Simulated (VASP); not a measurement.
Here is a VASP 6.6.1 calculation.

The input INCAR:

```
SYSTEM = EuSb
PREC = Accurate
ENCUT = 520
EDIFF = 1E-6
ISMEAR = 0
SIGMA = 0.05
LREAL = .False.
LASPH = .True.
NELM = 150
ALGO = Normal
ISIF = 2
LWAVE = .False.
LCHARG = .False.
ISPIN = 2
MAGMOM = 7.42 -7.42 0 0
LORBIT = 11
LMAXMIX = 6
GGA = PE
NBANDS = 34
```

KPOINTS

```
Automatic mesh
0
Gamma
  10 10 4
  0 0 0
```

File POSCAR:

```
EuSb
1.0
    4.2908328617      0.0000000000      0.0000000000
   -2.1454164308      3.7159702616      0.0000000000
    0.0000000000      0.0000000000      8.8358587036
Eu Sb
2 2
Direct
    1.0000000000      1.0000000000      0.0000000000
    1.0000000000      1.0000000000      0.5000000000
    0.6666666667      0.3333333333      0.2500000000
    0.6666666667      0.3333333333      0.7500000000
```

Potentials or basis: VASP PAW PBE potentials, release 64 (Eu, Sb).

Run with:

```bash
$ cat potpaw_PBE.64/Eu/POTCAR potpaw_PBE.64/Sb/POTCAR > POTCAR
$ mpirun -np 1 vasp_std > vasp.out
```

(1) Predict the pressure.

(2) Estimate the net moment.

(3) Predict the band gap on the k mesh.

Answers

(1) -1.4 GPa.

(2) 0.00 μB per cell.

(3) zero (filled and empty bands overlap).

Caveat: the antiferromagnetic order is the one typed at the start, and another may lie lower; spin-orbit coupling is left out, which moves the levels of the heavy elements; semilocal functionals describe open f shells poorly, which spoils levels, moments and volumes.

Run time: the PBE single point behind this (4 atoms in its input) took 14 min (wall time) on one MPI rank of Intel Xeon 8481C. The host was shared with other jobs, which can slow a run.
